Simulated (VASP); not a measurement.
# Ba2H (I4/mmm) in VASP: single point with r2SCAN

Aim: the single point of Ba2H with r2SCAN.

Everything below comes from runs of VASP 6.6.1. Logs are shortened: lines on timing, memory, paths and dates and some standing lists are left out, and cuts for length are marked.

**1. The cell of the first run**

Symmetry: I4/mmm, No. 139, tetragonal system. Conventional cell: a = 3.930 Å, b = 3.930 Å, c = 14.212 Å, α = 90.00°, β = 90.00°, γ = 90.00°. Ba (site symmetry 4mm) has 4 H at 3.34 Å and 9 Ba at 3.70 to 4.40 Å within 4.4 Å. Within 4.4 Å of H (site symmetry 4/mmm) lie 8 Ba at 3.34 Å and 4 H at 3.93 Å.

**2. Single point, r2SCAN**

File POSCAR:

```
Ba2H
1.0
    0.0000000000      3.9296850000      0.0000000000
    3.9296850000      0.0000000000      0.0000000000
    1.9648430000      1.9648430000     -7.1061810000
Ba H
2 1
Direct
    0.3700000000      0.3700000000      0.2600000000
    0.6300000000      0.6300000000      0.7400000000
    0.0000000000      0.0000000000      0.0000000000
```

File INCAR.step1:

```
SYSTEM = Ba2H
PREC = Accurate ; ENCUT = 550
ISMEAR = 1 ; SIGMA = 0.0911
LREAL = .False. ; LASPH = .True.
NELM = 120 ; NBANDS = 18
GGA = PE ; ALGO = Normal
EDIFF = 1E-5 ; LWAVE = .True.
LCHARG = .False. ; GGA_COMPAT = .False.
```

File INCAR.step2:

```
SYSTEM = Ba2H
PREC = Accurate ; ENCUT = 550
EDIFF = 1E-6 ; ISMEAR = 1
SIGMA = 0.0911 ; LREAL = .False.
LASPH = .True. ; NELM = 120
ALGO = Normal ; ISIF = 2
LWAVE = .False. ; LCHARG = .True.
METAGGA = R2SCAN ; LMIXTAU = .True.
LELF = .True. ; LVHAR = .True.
NBANDS = 18 ; ISTART = 1
GGA_COMPAT = .False.
```

File KPOINTS:

```
regular mesh
0
Gamma
  7 7 7
  0 0 0
```

Potentials or basis: VASP PAW PBE potentials, release 64 (Ba_sv, H).

Run with:

```console
$ cat potpaw_PBE.64/Ba_sv/POTCAR potpaw_PBE.64/H/POTCAR > POTCAR
$ cp INCAR.step1 INCAR
$ mpirun -np 1 vasp_std > vasp.out
$ cp INCAR.step2 INCAR
$ mpirun -np 1 vasp_std > vasp.out
```

OUTCAR:

```text
SYSTEM = Ba2H
   PREC = Accurate
   ENCUT = 550
   EDIFF = 1E-6
   ISMEAR = 1
   LREAL = .False.
   LASPH = .True.
   NELM = 120
   ISIF = 2
   METAGGA = R2SCAN
   ISTART = 1

 ion  position               nearest neighbor table
   1  0.370  0.370  0.260-   2 3.70   2 4.40   2 4.40   2 4.40   2 4.40
   2  0.630  0.630  0.740-   1 3.70   1 4.40   1 4.40   1 4.40   1 4.40
   3  0.000  0.000  0.000-

  LATTYP: Found a body centered tetragonal cell.
 ALAT       =     3.9296850000
 C/A-ratio  =     3.6166669848

  Lattice vectors:

 A1 = (  -1.9648430000,   1.9648420000,   7.1061810000)
 A2 = (   1.9648420000,  -1.9648430000,   7.1061810000)
 A3 = (   1.9648430000,   1.9648430000,  -7.1061810000)

Analysis of symmetry for initial positions (statically):
=====================================================================
 Subroutine PRICEL returns:
 Original cell was already a primitive cell.

 Routine SETGRP: Setting up the symmetry group for a
 body centered tetragonal supercell.

 Subroutine GETGRP returns: Found 16 space group operations
 (whereof 16 operations were pure point group operations)
 out of a pool of 16 trial point group operations.

The static configuration has the point symmetry D_4h.

Analysis of symmetry for dynamics (positions and initial velocities):
=====================================================================
 Subroutine PRICEL returns:
 Original cell was already a primitive cell.

 Routine SETGRP: Setting up the symmetry group for a
 body centered tetragonal supercell.

 Subroutine GETGRP returns: Found 16 space group operations
 (whereof 16 operations were pure point group operations)
 out of a pool of 16 trial point group operations.

The dynamic configuration has the point symmetry D_4h.

 Subroutine INISYM returns: Found 16 space group operations
 (whereof 16 operations are pure point group operations),
 and found     1 'primitive' translations

----------------------------------------------------------------------------------------

                                     Primitive cell

  volume of cell :     109.7367

  direct lattice vectors                    reciprocal lattice vectors
     0.000000000  3.929685000  0.000000000     0.000000000  0.254473323  0.070361299
     3.929685000  0.000000000  0.000000000     0.254473323  0.000000000  0.070361299
     1.964843000  1.964843000 -7.106181000     0.000000000  0.000000000 -0.140722563

  length of vectors
     3.929685000  3.929685000  7.630139215     0.264021561  0.264021561  0.140722563

  position of ions in fractional coordinates (direct lattice)
     0.370000000  0.370000000  0.260000000
     0.630000000  0.630000000  0.740000000
     0.000000000  0.000000000  0.000000000

  ion indices of the primitive-cell ions
   primitive index   ion index
                 1           1
                 2           2
                 3           3

----------------------------------------------------------------------------------------

 KPOINTS: regular mesh

Automatic generation of k-mesh.
 Grid dimensions read from file:
 generate k-points for:    7    7    7

 Generating k-lattice:

  Cartesian coordinates                     Fractional coordinates (reciprocal lattice)
     0.000000000  0.036353332  0.010051614     0.142857143  0.000000000  0.000000000
     0.036353332  0.000000000  0.010051614     0.000000000  0.142857143  0.000000000
     0.000000000  0.000000000 -0.020103223     0.000000000  0.000000000  0.142857143

  Length of vectors
     0.037717366  0.037717366  0.020103223

  Shift w.r.t. Gamma in fractional coordinates (k-lattice)
     0.000000000  0.000000000  0.000000000

 Subroutine IBZKPT returns following result:
 ===========================================

 Found     40 irreducible k-points:

 Following reciprocal coordinates:
            Coordinates               Weight
  0.000000  0.000000  0.000000      1.000000
  0.142857  0.000000 -0.000000      8.000000
  0.285714  0.000000 -0.000000      8.000000
  0.428571  0.000000 -0.000000      8.000000
  0.142857  0.142857 -0.000000      8.000000
  0.285714  0.142857 -0.000000     16.000000
[... 16 lines left out ...]
  0.285714  0.285714  0.142857      8.000000
  0.428571  0.285714  0.142857     16.000000
 [... further k-points ...]
   k-points           NKPTS =     40   k-points in BZ     NKDIM =     40   number of bands    NBANDS=     18
   number of dos      NEDOS =    301   number of ions     NIONS =      3
   total plane-waves  NPLWV =  54000
   dimension x,y,z NGX =    30 NGY =   30 NGZ =   60
   dimension x,y,z NGXF=    60 NGYF=   60 NGZF=  120
   ions per type =               2   1
   NGX,Y,Z   is equivalent  to a cutoff of  12.69, 12.69, 13.07 a.u.
   NGXF,Y,Z  is equivalent  to a cutoff of  25.38, 25.38, 26.15 a.u.
 SYSTEM =  Ba2H
   PREC   = accura    normal or accurate (medium, high low for compatibility)
   ISTART =      1    job   : 0-new  1-cont  2-samecut
   ICHARG =      0    charge: 1-file 2-atom 10-const
   ISPIN  =      1    spin polarized calculation?
   LNONCOLLINEAR =      F non collinear calculations
   LSORBIT =      F    spin-orbit coupling
   LASPH  =      T    aspherical Exc in radial PAW
   ENCUT  =  550.0 eV  40.42 Ry    6.36 a.u.   7.51  7.51 14.59*2*pi/ulx,y,z
   NELM   =    120;   NELMIN=  2; NELMDL=  0     # of ELM steps
   EDIFF  = 0.1E-05   stopping-criterion for ELM
   LREAL  =      F    real-space projection
   EDIFFG = 0.1E-04   stopping-criterion for IOM
   NSW    =      0    number of steps for IOM
   IBRION =     -1    ionic relax: 0-MD 1-quasi-New 2-CG
   NFREE  =      0    steps in history (QN), initial steepest desc. (CG)
   ISIF   =      2    stress and relaxation
   ISYM   =      2    0-nonsym 1-usesym 2-fastsym
   POTIM  = 0.5000    time-step for ionic-motion
   TEBEG  =    0.0;   TEEND  =   0.0 temperature during run
   PSTRESS=    0.0 pullay stress
   NELECT =      21.0000    total number of electrons
   NUPDOWN=      -1.0000    fix difference up-down
   EMIN   =  10.00;   EMAX   =-10.00  energy-range for DOS
   EFERMI =   0.00;   METHOD = LEGACY
   ISMEAR =     1;   SIGMA  =   0.09  broadening in eV -4-tet -1-fermi 0-gaus
   EFERMI_NEDOS =   21; number of points for ismear=-14 and -15
   IALGO  =     38    algorithm
   IMIX   =      4    mixing-type and parameters
     AMIX     =   0.40;   BMIX     =  1.00
     AMIX_MAG =   1.60;   BMIX_MAG =  1.00
  volume/ion in A,a.u.               =      36.58       246.85
  Fermi-wavevector in a.u.,A,eV,Ry     =   0.943403  1.782774 12.109316  0.890010
  Thomas-Fermi vector in A             =   2.071107
   LORBIT       =      0    0 simple, 1 ext, 2 COOP (PROOUT), +10 PAW based schemes
   METAGGA = R2SCAN    functional components
   LHFCALC =     F    Hartree Fock is set to
   AEXX    =    0.0000 exact exchange contribution
   IVDW    =     0    specifies the selected vdW correction
   LEPSILON=     F    determine dielectric tensor
   LRPA    =     F    only Hartree local field effects (RPA)
 non-spin polarized calculation
 Methfessel and Paxton  Order N= 1 SIGMA  =   0.09
  energy-cutoff  :      550.00
  volume of cell :      109.74
 maximum number of plane-waves:      3252
 NGX is ok and might be reduce to    30

 number of electron      21.0000001 magnetization

 Free energy of the ion-electron system (eV)
  ---------------------------------------------------
  ext. energy  EPLUGINS =         0.00000000
  ---------------------------------------------------
  free energy    TOTEN  =       -56.16191894 eV

  energy without entropy =      -56.16139757  energy(sigma->0) =      -56.16174515

 E-fermi :   2.5139     XC(G=0):  -8.4425

 val. band max:        2.5068791805   @ k =   0.4286   0.4286  -0.0000
 cond. band min:       2.5166525050   @ k =  -0.4286   0.2857   0.0000
 fundamental gap:      0.0097733245
 Fermi energy:         2.5138864804

 k-point     1 :       0.0000    0.0000    0.0000
  band No.  band energies     occupation
      1     -27.6297      2.00000
      2     -27.5258      2.00000
      3     -12.8712      2.00000
      4     -12.0198      2.00000
      5     -12.0197      2.00000
      6     -12.0187      2.00000
[... 10 lines left out ...]
     17       6.2129      0.00000
     18       6.2129      0.00000

 k-point     2 :       0.1429    0.0000   -0.0000
  band No.  band energies     occupation
      1     -27.6146      2.00000
      2     -27.5166      2.00000
      3     -12.8286      2.00000
      4     -12.1924      2.00000
      5     -12.1545      2.00000
      6     -12.0205      2.00000
[... 10 lines left out ...]
     17       6.2193      0.00000
     18       6.3392      0.00000

 k-point     3 :       0.2857    0.0000   -0.0000
  band No.  band energies     occupation
      1     -27.5797      2.00000
      2     -27.4963      2.00000
      3     -12.7393      2.00000
      4     -12.5364      2.00000
      5     -12.4367      2.00000
      6     -12.0014      2.00000
[... 10 lines left out ...]
     17       5.8775      0.00000
     18       6.4975      0.00000

 k-point     4 :       0.4286    0.0000   -0.0000
  band No.  band energies     occupation
      1     -27.5504      2.00000
      2     -27.4810      2.00000
      3     -12.8012      2.00000
      4     -12.7518      2.00000
      5     -12.5414      2.00000
      6     -11.9826      2.00000
[... 375 lines left out ...]
      4     -12.2248      2.00000
      5     -12.1246      2.00000
      6     -12.0456      2.00000
[... 10 lines left out ...]
     17       6.6600      0.00000
     18       6.8059      0.00000

 k-point    23 :       0.2857    0.2857    0.1429
  band No.  band energies     occupation
      1     -27.5372      2.00000
      2     -27.4609      2.00000
      3     -12.6509      2.00000
      4     -12.4973      2.00000
      5     -12.4577      2.00000
      6     -12.3751      2.00000
[... 10 lines left out ...]
     17       5.7579      0.00000
     18       5.8583      0.00000

 k-point    24 :       0.4286    0.2857    0.1429
  band No.  band energies     occupation
      1     -27.5109      2.00000
      2     -27.4433      2.00000
      3     -12.7234      2.00000
      4     -12.6596      2.00000
      5     -12.5180      2.00000
      6     -12.4210      2.00000
[... 10 lines left out ...]
     17       5.9765      0.00000
     18       6.3612      0.00000

 [... further k-points ...]

------------------------ aborting loop because EDIFF is reached ----------------------------------------

  FORCE on cell =-STRESS in cart. coord.  units (eV):
  Direction    XX          YY          ZZ          XY          YZ          ZX
  --------------------------------------------------------------------------------------
  -------------------------------------------------------------------------------------
  Total       -0.4784865     -0.4784865      0.9020098      0.0000000     -0.0000001     -0.0000001
  in kB       -6.9859993     -6.9859993     13.1695252      0.0000000     -0.0000009     -0.0000009
  external PRESSURE =      -0.2674911 kB  Pullay stress =       0.0000000 kB

 VOLUME and BASIS-vectors are now :
 -----------------------------------------------------------------------------
  energy-cutoff  :      550.00
  volume of cell :      109.74
      direct lattice vectors                 reciprocal lattice vectors
     0.000000000  3.929685000  0.000000000     0.000000000  0.254473323  0.070361299
     3.929685000  0.000000000  0.000000000     0.254473323  0.000000000  0.070361299
     1.964843000  1.964843000 -7.106181000     0.000000000  0.000000000 -0.140722563

 POSITION                                       TOTAL-FORCE (eV/Angst)
 -----------------------------------------------------------------------------------
      1.96484      1.96484     -1.84761        -0.000000     -0.000000      0.278275
      3.92969      3.92969     -5.25857         0.000000      0.000000     -0.278275
      0.00000      0.00000      0.00000         0.000000      0.000000      0.000000
 -----------------------------------------------------------------------------------
    total drift:                                0.000000      0.000000      0.000000

  FREE ENERGIE OF THE ION-ELECTRON SYSTEM (eV)
  ---------------------------------------------------
  free  energy   TOTEN  =       -56.1619189418 eV

  energy  without entropy=      -56.1613975731  energy(sigma->0) =      -56.16174515
```

Wall time 5.9 min (1 thread of Intel Xeon (Emerald Rapids), shared host); peak memory 0.29 GiB.

What came out:

```
Free energy            : -56.1619 eV
Pressure               : 0.0 GPa
Largest force          : 0.278 eV/Å
Band gap on the k mesh : zero (an odd number of electrons rules out a gap without spin polarisation)
```

Forces in eV/Å, atoms in the order of the input:
```
Ba   0.000  0.000  0.278
Ba   0.000  0.000 -0.278
H    0.000  0.000  0.000
```

Caveat: the PAW data sets were made with another functional, which shifts forces and pressure a little; spin-orbit coupling is left out, which moves the levels of the heavy elements.
